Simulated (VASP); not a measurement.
SiPb (CsCl type): single point with PBEsol

Crystal: SiPb (CsCl type).

```
CELL_PARAMETERS angstrom
2.74339 0.00000 0.00000
0.00000 2.74339 0.00000
0.00000 0.00000 2.74339
ATOMIC_POSITIONS crystal
Pb 0.00000 0.00000 0.00000
Si 0.50000 0.50000 0.50000
```

```json
{
 "Program": "VASP 6.6.1",
 "Task": "single point",
 "Functional": "PBEsol",
 "Potentials or basis": "VASP PAW PBE potentials, release 64 (Pb_d, Si)",
 "Cutoff": "500 eV",
 "k mesh": "11 × 11 × 11, shifted",
 "Occupations": "fermi-dirac, width 0.08 eV",
 "Spin": "no spin polarisation",
 "Dipole correction": "no",
 "Further INCAR settings": "ALGO = Normal; EDIFF = 1e-06; NBANDS = 16"
}
```

```yaml
Pressure: 306.5 GPa
Band_gap_on_the_k_mesh: zero (bands 9 and 10 overlap by 6.08 eV)
```

Levels at points of the mesh, in eV from the Fermi level:
```tsv
k point	band 6	band 7	band 8	band 9	band 10	band 11	band 12	band 13
(0.50, 0.50, 0.50)	-5.48	-5.48	-5.48	-4.96	-3.31	-1.97	-1.97	-1.97
```

Wall time 11 s on 1 thread of Intel(R) Xeon(R) Processor (Emerald Rapids), on a shared host, peak memory 0.13 GiB.

Caveat: the cell stands under pressure; the PAW data sets were made with another functional, which shifts forces and pressure a little; spin-orbit coupling is left out, which moves the levels of the heavy elements.
